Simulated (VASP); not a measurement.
Runs of VASP 6.6.1 on RaSe. The structure is that of space group P6_3/mmc (No. 194), or close to it. The cells are those of the table. 

```tsv
task	cell	k mesh	cutoff (eV)	gap on the mesh (eV)	relaxed volume (Å³/atom)
single point	a = 5.486, b = 5.486, c = 17.637 Å, angles 90.0, 90.0, 120.0°, 4 atoms	6 × 6 × 2	520	1.80	-
relaxation of shape and atoms at fixed volume	relaxed from a = 5.479, b = 5.479, c = 17.614 Å, angles 90.0, 90.0, 120.0°, 4 atoms	6 × 6 × 2	600	1.79	114.46
single point	a = 5.836, b = 5.836, c = 15.524 Å, angles 90.0, 90.0, 120.0°, 4 atoms	4 × 4 × 2	520	1.65	-
single point	a = 5.479, b = 5.479, c = 17.614 Å, angles 90.0, 90.0, 120.0°, 4 atoms	6 × 6 × 2	520	1.79	-
relaxation of shape and atoms at fixed volume	relaxed from a = 5.486, b = 5.486, c = 17.637 Å, angles 90.0, 90.0, 120.0°, 4 atoms	6 × 6 × 2	600	1.80	(a)
```

Alike in all rows: level PBE; potentials or basis VASP PAW PBE potentials, release 64 (Ra_sv, Se); no spin polarisation; smearing gaussian 0.05 eV.

**Question.** Estimate the missing entries.

**Answer.** (a) 114.92.

Caveats: spin-orbit coupling is left out, which moves the levels of the heavy elements; there is no dipole correction, which matters where the two faces differ (at least some runs); the relaxation moved the vacuum too, so the length across it says nothing of the material (at least some runs).

A k mesh can miss the band edges, and the runs leave out spin-orbit coupling on Ra, Se.

Wall time of the runs with 4 atoms in the input: PBE single point (3 runs), 2.2 to 3.7 min each; PBE cell relaxation (2 runs), 3.6 to 5.1 min each. They ran on one MPI rank of Intel Xeon 6975P-C (Granite Rapids). Launch command: `mpirun -np 1 vasp_std > vasp.out`. The times give a sense of scale, and aren't a controlled comparison. The hosts were shared with other jobs.
